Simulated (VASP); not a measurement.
# Al18Cl in VASP: notebook, part 2 of 2

VASP 6.6.1. Earlier steps stand in the parts before.

## 5. Single point, PBEsol

File INCAR:

```
PREC = Accurate
ENCUT = 520
EDIFF = 1E-6
ISMEAR = 0
SIGMA = 0.05
LREAL = Auto
LASPH = T
NELM = 100
ALGO = Normal
ISIF = 2
LWAVE = F
LCHARG = T
GGA = PS
LELF = T
LVHAR = T
NBANDS = 46
```

File KPOINTS:

```
regular mesh
0
Gamma
  2 4 1
```

File POSCAR:

```
Al18Cl
1.0
   12.1500000000      0.0000000000      0.0000000000
    0.0000000000      5.7275650000      0.0000000000
    0.0000000000      0.0000000000     15.8637820000
Al Cl
18 1
Direct
    0.0000000000      0.0000000000      0.0630366706
    0.3333333333      0.0000000000      0.0630366706
    0.6666666667      0.0000000000      0.0630366706
    0.0000000000      0.4999999127      0.0630366706
    0.3333333333      0.4999999127      0.0630366706
    0.6666666667      0.4999999127      0.0630366706
    0.1671803292      0.2499901791      0.1514306614
    0.5006718519      0.2500163682      0.1521608782
    0.8333931687      0.2499739418      0.1505999641
    0.1753081481      0.7500061544      0.1622056455
    0.5009092181      0.7499752513      0.1446491763
    0.8326353909      0.7499565697      0.1555217413
    0.0008674897     -0.0004965461      0.2423001022
    0.3398264198      0.0155312074      0.2463841220
    0.6651967078     -0.0005251795      0.2423547550
    0.0008725926      0.5004025271      0.2422980220
    0.3398027984      0.4846735044      0.2463510278
    0.6652055967      0.5003880358      0.2423459929
    0.4159520165      0.7506500581      0.3519048610
```

Potentials or basis: VASP PAW PBE potentials, release 64 (Al, Cl).

Run with:

```bash
$ cat potpaw_PBE.64/Al/POTCAR potpaw_PBE.64/Cl/POTCAR > POTCAR
$ mpirun -np 1 vasp_std > vasp.out
```

OUTCAR:

```text
PREC = Accurate
   ENCUT = 520
   EDIFF = 1E-6
   ISMEAR = 0
   LREAL = Auto
   LASPH = T
   NELM = 100
   ISIF = 2
   GGA = PS

 ion  position               nearest neighbor table
   1  0.000  0.000  0.063-   9 2.84  13 2.84   7 2.85   4 2.86   4 2.86  12 2.89  10 3.01
   2  0.333  0.000  0.063-  11 2.81   7 2.84   8 2.86   5 2.86   5 2.86  10 2.87  14 2.91
   3  0.667  0.000  0.063-  11 2.79   9 2.84  15 2.84   8 2.85   6 2.86   6 2.86  12 2.88
   4  0.000  0.500  0.063-   9 2.84  16 2.84   7 2.85   1 2.86   1 2.86  12 2.89  10 3.01
   5  0.333  0.500  0.063-  11 2.81   7 2.84   8 2.86   2 2.86   2 2.86  10 2.87  17 2.91
   6  0.667  0.500  0.063-  11 2.79   9 2.84  18 2.84   8 2.85   3 2.86   3 2.86  12 2.88
   7  0.167  0.250  0.151-   2 2.84   5 2.84   1 2.85   4 2.85  16 2.87  13 2.87  10 2.87  10 2.87
                            14 2.91  17 2.91
   8  0.501  0.250  0.152-  14 2.80  17 2.80  18 2.85  15 2.85   6 2.85   3 2.85   5 2.86   2 2.86
                            11 2.87  11 2.87
   9  0.833  0.250  0.151-   1 2.84   4 2.84   3 2.84   6 2.84  12 2.86  12 2.86  16 2.88  13 2.88
                            18 2.89  15 2.89
  10  0.175  0.750  0.162-  17 2.84  14 2.84  13 2.85  16 2.85   2 2.87   5 2.87   7 2.87   7 2.87
                             1 3.01   4 3.01
  11  0.501  0.750  0.145-   6 2.79   3 2.79   5 2.81   2 2.81   8 2.87   8 2.87  15 2.90  18 2.90
                            17 2.96  14 2.96
  12  0.833  0.750  0.156-  15 2.84  18 2.84  13 2.85  16 2.85   9 2.86   9 2.86   6 2.88   3 2.88
[... 4 lines left out ...]
  15  0.665  0.999  0.242-  12 2.84   3 2.84   8 2.85  18 2.86  18 2.87   9 2.89  11 2.90
  16  0.001  0.500  0.242-   4 2.84  12 2.85  10 2.85  13 2.86   7 2.87  13 2.87   9 2.88
  17  0.340  0.485  0.246-  19 2.45  14 2.69   8 2.80  10 2.84   5 2.91   7 2.91  11 2.96  14 3.04

  18  0.665  0.500  0.242-  12 2.84   6 2.84   8 2.85  15 2.86  15 2.87   9 2.89  11 2.90
  19  0.416  0.751  0.352-  14 2.44  17 2.45

  LATTYP: Found a simple orthorhombic cell.
 ALAT       =     5.7275650000
 B/A-ratio  =     2.1213203167
 C/A-ratio  =     2.7697253545

  Lattice vectors:

 A1 = (   0.0000000000,  -5.7275650000,   0.0000000000)
 A2 = (  12.1500000000,   0.0000000000,   0.0000000000)
 A3 = (   0.0000000000,   0.0000000000,  15.8637820000)

[... 168 lines left out ...]
   AEXX    =    0.0000 exact exchange contribution
   IVDW    =     0    specifies the selected vdW correction
   LEPSILON=     F    determine dielectric tensor
   LRPA    =     F    only Hartree local field effects (RPA)
 non-spin polarized calculation
 Gauss-broadening in eV      SIGMA  =   0.05
  energy-cutoff  :      520.00
  volume of cell :     1103.96
 maximum number of plane-waves:     29758
   NGX = 45   NGY = 21   NGZ = 59

 number of electron      61.0000002 magnetization

 Free energy of the ion-electron system (eV)
  ---------------------------------------------------
  ext. energy  EPLUGINS =         0.00000000
  ---------------------------------------------------
  free energy    TOTEN  =       -67.82119948 eV

  energy without entropy =      -67.81642842  energy(sigma->0) =      -67.81881395

 E-fermi :  -0.7022     XC(G=0):  -4.2132

 val. band max:       -0.7336819921   @ k =   0.5000   0.5000   0.0000
 cond. band min:      -0.6704749687   @ k =   0.5000   0.0000   0.0000
 fundamental gap:      0.0632070234
 Fermi energy:        -0.7021547160

 k-point     1 :       0.0000    0.0000    0.0000
  band No.  band energies     occupation
      1     -17.0145      2.00000
      2     -10.3455      2.00000
      3      -9.3992      2.00000
      4      -9.3673      2.00000
      5      -7.0541      2.00000
      6      -6.5396      2.00000
[... 259 lines left out ...]
     41       1.7279      0.00000
     42       1.8035      0.00000
 [bands above 42 left out]

------------------------ aborting loop because EDIFF is reached ----------------------------------------

  FORCE on cell =-STRESS in cart. coord.  units (eV):
  Direction    XX          YY          ZZ          XY          YZ          ZX
  --------------------------------------------------------------------------------------
  -------------------------------------------------------------------------------------
  Total      -12.0847963    -26.9282952      0.1531966     -0.0003648      0.0011781     -1.7392499
  in kB      -17.5386790    -39.0810663      0.2223343     -0.0005295      0.0017098     -2.5241755
  external PRESSURE =     -18.7991370 kB  Pullay stress =       0.0000000 kB

 VOLUME and BASIS-vectors are now :
 -----------------------------------------------------------------------------
  energy-cutoff  :      520.00
  volume of cell :     1103.96
      direct lattice vectors                 reciprocal lattice vectors
    12.150000000  0.000000000  0.000000000     0.082304527  0.000000000  0.000000000
     0.000000000  5.727565000  0.000000000     0.000000000  0.174594265  0.000000000
     0.000000000  0.000000000 15.863782000     0.000000000  0.000000000  0.063036671

 POSITION                                       TOTAL-FORCE (eV/Angst)
 -----------------------------------------------------------------------------------
      0.00000      0.00000      1.00000         0.121769     -0.071164      0.055251
      4.05000      0.00000      1.00000        -0.043926      0.324449      0.022951
      8.10000      0.00000      1.00000         0.085420      0.058255     -0.098225
      0.00000      2.86378      1.00000         0.121598      0.071079      0.055101
      4.05000      2.86378      1.00000        -0.044519     -0.324299      0.021702
      8.10000      2.86378      1.00000         0.085929     -0.058730     -0.098633
[... 11 lines left out ...]
      8.08225      2.86601      3.84452         0.011014      0.016968     -0.018003
      5.05382      4.29940      5.58254        -0.424433     -0.000456      0.056593
 -----------------------------------------------------------------------------------
    total drift:                                0.001536     -0.001147     -0.012531

  FREE ENERGIE OF THE ION-ELECTRON SYSTEM (eV)
  ---------------------------------------------------
  free  energy   TOTEN  =       -67.8211994820 eV

  energy  without entropy=      -67.8164284234  energy(sigma->0) =      -67.81881395
```

stdout:

```text
POSCAR found type information on POSCAR AlCl
 POSCAR found :  2 types and      19 ions
 scaLAPACK will be used
 -----------------------------------------------------------------------------
|                                                                             |
|                                                                             |
|     You enforced a specific xc type in the INCAR file but a different       |
|     I HOPE YOU KNOW WHAT YOU ARE DOING!                                     |
|                                                                             |
 -----------------------------------------------------------------------------

 LDA part: xc-table for (Slater+PW92), standard interpolation
 POSCAR, INCAR and KPOINTS ok, starting setup
 FFT: planning ... GRIDC
 FFT: planning ... GRID_SOFT
 FFT: planning ... GRID
 WAVECAR not read
 entering main loop
```

Run time: 10 min. Hardware: 1 thread of Intel Xeon Platinum 8488C (Sapphire Rapids), shared host; peak memory 1 GiB.

What came out:

```
Free energy            : -67.8212 eV
Largest force          : 0.428 eV/Å
Band gap on the k mesh : zero (an odd number of electrons rules out a gap without spin polarisation)
```

Forces in eV/Å, atoms in the order of the input:
```
Al   0.122 -0.071  0.055
Al  -0.044  0.324  0.023
Al   0.085  0.058 -0.098
Al   0.122  0.071  0.055
Al  -0.045 -0.324  0.022
Al   0.086 -0.059 -0.099
Al  -0.002  0.000  0.004
Al   0.014  0.000 -0.004
Al  -0.004  0.000  0.002
Al   0.021  0.000  0.017
Al   0.001  0.000  0.013
Al   0.021  0.000 -0.022
Al   0.005 -0.006  0.001
Al   0.007 -0.001  0.004
Al   0.012 -0.016 -0.018
Al   0.005  0.007  0.002
Al   0.007  0.001  0.004
Al   0.011  0.017 -0.018
Cl  -0.424  0.000  0.057
```

Caveat: there is no dipole correction, which matters where the two faces differ; the PAW data sets were made with another functional, which shifts forces and pressure a little.

## 6. Summary

| cell | gap on the mesh (eV) | largest force (eV/Å) |
| --- | --- | --- |
| as given, atomic positions A | none | 0.29 |
| as given, atomic positions B | none | 0.36 |
| as given, atomic positions C | none | 0.43 |
| as given, atomic positions D | none | 0.43 |

Alike in all rows: task single point; level PBEsol; potentials or basis VASP PAW PBE potentials, release 64 (Al, Cl); no spin polarisation; k mesh 2 × 4 × 1; cutoff (eV) 520; smearing gaussian 0.05 eV.

Caveats: there is no dipole correction, which matters where the two faces differ; the PAW data sets were made with another functional, which shifts forces and pressure a little.

Absolute energies hang on the potentials; compare differences alone.

The gap in the log of VASP goes by the Fermi energy; the results here count the filled bands.